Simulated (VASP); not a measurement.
# ScClO (P4/nmm) in VASP: single point with LDA

Aim: the single point of ScClO with LDA.

Program: VASP 6.6.1. These are calculated values, not measurements. Logs are shortened: lines on timing, memory, paths and dates and some standing lists are left out, and cuts for length are marked.

## Step 1: The cell of the first run

It takes space group P4/nmm (No. 129, tetragonal). The conventional cell has a = 3.571 Å, b = 3.571 Å, c = 7.956 Å, α = 90.00°, β = 90.00°, γ = 90.00°. Sc (site symmetry 4mm) has 4 O at 2.08 Å within 2.8 Å. Within 3.9 Å of Cl (site symmetry 4mm) lie 5 Sc at 2.94 to 3.64 Å and 4 O at 3.13 Å and 8 Cl at 3.57 to 3.78 Å. Within 2.8 Å of O (site symmetry -4m2) lie 4 Sc at 2.08 Å and 4 O at 2.53 Å.

## Step 2: Single point, LDA

INCAR

```
SYSTEM = ScClO
ALGO = Normal
EDIFF = 1E-6
ENCUT = 600
GGA = CA
GGA_COMPAT = .False.
ISIF = 2
ISMEAR = 0
LASPH = .True.
LCHARG = .False.
LREAL = .False.
LWAVE = .False.
NBANDS = 33
NELM = 120
PREC = Accurate
SIGMA = 0.01
```

KPOINTS

```
k-points
0
Gamma
  4 4 2
  0 0 0
```

POSCAR

```
ScClO
1.0
    3.5713700000      0.0000000000      0.0000000000
    0.0000000000      3.5713700000      0.0000000000
    0.0000000000      0.0000000000      7.9561300000
Sc Cl O
2 2 2
Direct
    0.0000000000      0.5000000000      0.1345630000
    0.5000000000      0.0000000000      0.8654370000
    0.0000000000      0.5000000000      0.6766410000
    0.5000000000      0.0000000000      0.3233590000
    0.5000000000      0.5000000000      0.0000000000
    0.0000000000      0.0000000000      0.0000000000
```

Potentials or basis: VASP PAW LDA potentials, release 64 (Sc_sv, Cl, O).

Started as:

```bash
> cat potpaw_LDA.64/Sc_sv/POTCAR potpaw_LDA.64/Cl/POTCAR potpaw_LDA.64/O/POTCAR > POTCAR
> mpirun -np 1 vasp_std > vasp.out
```

OUTCAR:

```text
SYSTEM = ScClO
   EDIFF = 1E-6
   ENCUT = 600
   GGA = CA
   ISIF = 2
   ISMEAR = 0
   LASPH = .True.
   LREAL = .False.
   NELM = 120
   PREC = Accurate

 ion  position               nearest neighbor table
   1  0.000  0.500  0.135-   5 2.08   6 2.08   6 2.08   5 2.08   4 2.94   4 2.94   4 2.94   4 2.94
                             2 3.31   2 3.31   2 3.31   2 3.31
   2  0.500  0.000  0.865-   5 2.08   6 2.08   5 2.08   6 2.08   3 2.94   3 2.94   3 2.94   3 2.94
                             1 3.31   1 3.31   1 3.31   1 3.31
   3  0.000  0.500  0.677-   2 2.94   2 2.94   2 2.94   2 2.94
   4  0.500  0.000  0.323-   1 2.94   1 2.94   1 2.94   1 2.94
   5  0.500  0.500  0.000-   1 2.08   2 2.08   2 2.08   1 2.08
   6  0.000  0.000  0.000-   1 2.08   2 2.08   1 2.08   2 2.08

  LATTYP: Found a simple tetragonal cell.
 ALAT       =     3.5713700000
 C/A-ratio  =     2.2277529351

  Lattice vectors:

 A1 = (   3.5713700000,   0.0000000000,   0.0000000000)
 A2 = (   0.0000000000,   3.5713700000,   0.0000000000)
 A3 = (   0.0000000000,   0.0000000000,   7.9561300000)

Analysis of symmetry for initial positions (statically):
=====================================================================
 Subroutine PRICEL returns:
 Original cell was already a primitive cell.

 Routine SETGRP: Setting up the symmetry group for a
 simple tetragonal supercell.

 Subroutine GETGRP returns: Found 16 space group operations
 (whereof  8 operations were pure point group operations)
 out of a pool of 16 trial point group operations.

The static configuration has the point symmetry D_2d.
 The point group associated with its full space group is D_4h.

Analysis of symmetry for dynamics (positions and initial velocities):
=====================================================================
 Subroutine PRICEL returns:
 Original cell was already a primitive cell.

 Routine SETGRP: Setting up the symmetry group for a
 simple tetragonal supercell.

 Subroutine GETGRP returns: Found 16 space group operations
 (whereof  8 operations were pure point group operations)
 out of a pool of 16 trial point group operations.

The dynamic configuration has the point symmetry D_2d.
 The point group associated with its full space group is D_4h.

 Subroutine INISYM returns: Found 16 space group operations
 (whereof  8 operations are pure point group operations),
 and found     1 'primitive' translations

----------------------------------------------------------------------------------------

                                     Primitive cell

  volume of cell :     101.4779

  direct lattice vectors                    reciprocal lattice vectors
     3.571370000  0.000000000  0.000000000     0.280004592  0.000000000  0.000000000
     0.000000000  3.571370000  0.000000000     0.000000000  0.280004592  0.000000000
     0.000000000  0.000000000  7.956130000     0.000000000  0.000000000  0.125689248

  length of vectors
     3.571370000  3.571370000  7.956130000     0.280004592  0.280004592  0.125689248

  position of ions in fractional coordinates (direct lattice)
     0.000000000  0.500000000  0.134563000
     0.500000000  0.000000000  0.865437000
     0.000000000  0.500000000  0.676641000
     0.500000000  0.000000000  0.323359000
     0.500000000  0.500000000  0.000000000
     0.000000000  0.000000000  0.000000000

  ion indices of the primitive-cell ions
   primitive index   ion index
                 1           1
                 2           2
                 3           3
                 4           4
                 5           5
                 6           6

----------------------------------------------------------------------------------------

 KPOINTS: k-points

Automatic generation of k-mesh.
 Grid dimensions read from file:
 generate k-points for:    4    4    2

 Generating k-lattice:

  Cartesian coordinates                     Fractional coordinates (reciprocal lattice)
     0.070001148  0.000000000  0.000000000     0.250000000  0.000000000  0.000000000
     0.000000000  0.070001148  0.000000000     0.000000000  0.250000000  0.000000000
     0.000000000  0.000000000  0.062844624     0.000000000  0.000000000  0.500000000

  Length of vectors
     0.070001148  0.070001148  0.062844624

  Shift w.r.t. Gamma in fractional coordinates (k-lattice)
     0.000000000  0.000000000  0.000000000

 Subroutine IBZKPT returns following result:
 ===========================================

 Found     12 irreducible k-points:

 Following reciprocal coordinates:
            Coordinates               Weight
  0.000000  0.000000  0.000000      1.000000
  0.250000  0.000000  0.000000      4.000000
  0.500000  0.000000  0.000000      2.000000
  0.250000  0.250000  0.000000      4.000000
  0.500000  0.250000  0.000000      4.000000
  0.500000  0.500000  0.000000      1.000000
  0.000000  0.000000  0.500000      1.000000
  0.250000  0.000000  0.500000      4.000000
  0.500000  0.000000  0.500000      2.000000
  0.250000  0.250000  0.500000      4.000000
  0.500000  0.250000  0.500000      4.000000
  0.500000  0.500000  0.500000      1.000000
   k-points           NKPTS =     12   k-points in BZ     NKDIM =     12   number of bands    NBANDS=     33
   number of dos      NEDOS =    301   number of ions     NIONS =      6
   total plane-waves  NPLWV =  57600
   dimension x,y,z NGX =    30 NGY =   30 NGZ =   64
   dimension x,y,z NGXF=    60 NGYF=   60 NGZF=  128
   ions per type =               2   2   2
   NGX,Y,Z   is equivalent  to a cutoff of  13.96, 13.96, 13.37 a.u.
   NGXF,Y,Z  is equivalent  to a cutoff of  27.93, 27.93, 26.75 a.u.
 SYSTEM =  ScClO
   PREC   = accura    normal or accurate (medium, high low for compatibility)
   ISTART =      0    job   : 0-new  1-cont  2-samecut
   ICHARG =      2    charge: 1-file 2-atom 10-const
   ISPIN  =      1    spin polarized calculation?
   LNONCOLLINEAR =      F non collinear calculations
   LSORBIT =      F    spin-orbit coupling
   LASPH  =      T    aspherical Exc in radial PAW
   ENCUT  =  600.0 eV  44.10 Ry    6.64 a.u.   7.13  7.13 15.89*2*pi/ulx,y,z
   NELM   =    120;   NELMIN=  2; NELMDL= -5     # of ELM steps
   EDIFF  = 0.1E-05   stopping-criterion for ELM
   LREAL  =      F    real-space projection
   EDIFFG = 0.1E-04   stopping-criterion for IOM
   NSW    =      0    number of steps for IOM
   IBRION =     -1    ionic relax: 0-MD 1-quasi-New 2-CG
   NFREE  =      0    steps in history (QN), initial steepest desc. (CG)
   ISIF   =      2    stress and relaxation
   ISYM   =      2    0-nonsym 1-usesym 2-fastsym
   POTIM  = 0.5000    time-step for ionic-motion
   TEBEG  =    0.0;   TEEND  =   0.0 temperature during run
   PSTRESS=    0.0 pullay stress
   NELECT =      48.0000    total number of electrons
   NUPDOWN=      -1.0000    fix difference up-down
   EMIN   =  10.00;   EMAX   =-10.00  energy-range for DOS
   EFERMI =   0.00;   METHOD = LEGACY
   ISMEAR =     0;   SIGMA  =   0.01  broadening in eV -4-tet -1-fermi 0-gaus
   EFERMI_NEDOS =   21; number of points for ismear=-14 and -15
   IALGO  =     38    algorithm
   IMIX   =      4    mixing-type and parameters
     AMIX     =   0.40;   BMIX     =  1.00
     AMIX_MAG =   1.60;   BMIX_MAG =  1.00
  volume/ion in A,a.u.               =      16.91       114.13
  Fermi-wavevector in a.u.,A,eV,Ry     =   1.275552  2.410443 22.137115  1.627032
  Thomas-Fermi vector in A             =   2.408258
   LORBIT       =      0    0 simple, 1 ext, 2 COOP (PROOUT), +10 PAW based schemes
   GGA     = CA    functional components
   LHFCALC =     F    Hartree Fock is set to
   AEXX    =    0.0000 exact exchange contribution
   IVDW    =     0    specifies the selected vdW correction
   LEPSILON=     F    determine dielectric tensor
   LRPA    =     F    only Hartree local field effects (RPA)
 non-spin polarized calculation
 Gauss-broadening in eV      SIGMA  =   0.01
  energy-cutoff  :      600.00
  volume of cell :      101.48
 maximum number of plane-waves:      3415
 NGX is ok and might be reduce to    30

 number of electron      48.0000011 magnetization

 Free energy of the ion-electron system (eV)
  ---------------------------------------------------
  ext. energy  EPLUGINS =         0.00000000
  ---------------------------------------------------
  free energy    TOTEN  =       -47.08657850 eV

  energy without entropy =      -47.08657850  energy(sigma->0) =      -47.08657850

 E-fermi :   1.6952     XC(G=0): -10.2510

 val. band max:        1.5703750667   @ k =   0.0000   0.0000   0.0000
 cond. band min:       5.3530713201   @ k =   0.2500   0.2500   0.5000
 fundamental gap:      3.7826962534
 Fermi energy:         1.6952116986

 k-point     1 :       0.0000    0.0000    0.0000
  band No.  band energies     occupation
      1     -45.8166      2.00000
      2     -45.7653      2.00000
      3     -25.0683      2.00000
      4     -24.7577      2.00000
      5     -24.7577      2.00000
      6     -24.7403      2.00000
[... 25 lines left out ...]
     32       7.6210      0.00000
     33       8.1661      0.00000

 k-point     2 :       0.2500    0.0000    0.0000
  band No.  band energies     occupation
      1     -45.8041      2.00000
      2     -45.7679      2.00000
      3     -25.0639      2.00000
      4     -24.8975      2.00000
      5     -24.7348      2.00000
      6     -24.7159      2.00000
[... 25 lines left out ...]
     32       7.6280      0.00000
     33       7.8166      0.00000
[... 322 lines left out ...]
     32       7.1775      0.00000
     33       7.8297      0.00000

 k-point    12 :       0.5000    0.5000    0.5000
  band No.  band energies     occupation
      1     -45.7713      2.00000
      2     -45.7713      2.00000
      3     -25.0616      2.00000
      4     -25.0616      2.00000
      5     -24.8247      2.00000
      6     -24.8247      2.00000
[... 25 lines left out ...]
     32       6.6146      0.00000
     33       8.1567      0.00000

------------------------ aborting loop because EDIFF is reached ----------------------------------------

  FORCE on cell =-STRESS in cart. coord.  units (eV):
  Direction    XX          YY          ZZ          XY          YZ          ZX
  --------------------------------------------------------------------------------------
  -------------------------------------------------------------------------------------
  Total       -4.8854379     -4.8854379     -4.0919055      0.0000000      0.0000000      0.0000000
  in kB      -77.1334067    -77.1334067    -64.6047738      0.0000000      0.0000000      0.0000000
  external PRESSURE =     -72.9571958 kB  Pullay stress =       0.0000000 kB

 VOLUME and BASIS-vectors are now :
 -----------------------------------------------------------------------------
  energy-cutoff  :      600.00
  volume of cell :      101.48
      direct lattice vectors                 reciprocal lattice vectors
     3.571370000  0.000000000  0.000000000     0.280004592  0.000000000  0.000000000
     0.000000000  3.571370000  0.000000000     0.000000000  0.280004592  0.000000000
     0.000000000  0.000000000  7.956130000     0.000000000  0.000000000  0.125689248

 POSITION                                       TOTAL-FORCE (eV/Angst)
 -----------------------------------------------------------------------------------
      0.00000      1.78568      1.07060         0.000000     -0.000000     -0.639460
      1.78568      0.00000      6.88553         0.000000     -0.000000      0.639460
      0.00000      1.78568      5.38344        -0.000000     -0.000000      0.352472
      1.78568      0.00000      2.57269         0.000000     -0.000000     -0.352472
      1.78568      1.78568      0.00000         0.000000      0.000000      0.000000
      0.00000      0.00000      0.00000         0.000000     -0.000000      0.000000
 -----------------------------------------------------------------------------------
    total drift:                                0.000000      0.000000     -0.000000

  FREE ENERGIE OF THE ION-ELECTRON SYSTEM (eV)
  ---------------------------------------------------
  free  energy   TOTEN  =       -47.0865785008 eV

  energy  without entropy=      -47.0865785008  energy(sigma->0) =      -47.08657850
```

It took 82 s on 1 thread of Intel Xeon (Emerald Rapids), shared host; peak memory 0.21 GiB.

Results:

```yaml
Free_energy: -47.0866 eV
Pressure: -7.3 GPa
Largest_force: 0.639 eV/Å
Band_gap_on_the_k_mesh: 3.78 eV (least direct gap 3.88 eV)
```

Forces in eV/Å, atoms in the order of the input:
```
Sc   0.000  0.000 -0.639
Sc   0.000  0.000  0.639
Cl   0.000  0.000  0.352
Cl   0.000  0.000 -0.352
O    0.000  0.000  0.000
O    0.000  0.000  0.000
```

Levels at points of the mesh, in eV from the valence-band top:
```tsv
k point	band 20	band 21	band 22	band 23	band 24	band 25	band 26	band 27	band 28	band 29
(0.00, 0.00, 0.00)	-0.90	-0.90	-0.12	-0.12	0.00	3.88	4.09	4.10	4.61	4.74
(0.50, 0.00, 0.00)	-1.43	-0.99	-0.99	-0.54	-0.54	4.24	4.24	4.45	4.45	4.66
(0.50, 0.50, 0.00)	-1.23	-0.85	-0.85	-0.68	-0.68	4.03	4.03	4.88	4.88	5.04
(0.00, 0.00, 0.50)	-0.93	-0.66	-0.66	-0.24	-0.24	3.88	3.97	4.24	4.65	4.74
(0.50, 0.00, 0.50)	-1.57	-0.71	-0.71	-0.53	-0.53	4.31	4.31	4.42	4.42	4.63
(0.50, 0.50, 0.50)	-1.38	-0.81	-0.81	-0.68	-0.68	4.15	4.15	4.85	4.85	4.99
```

Caveat: the k points lie up to 0.44 Å⁻¹ apart.
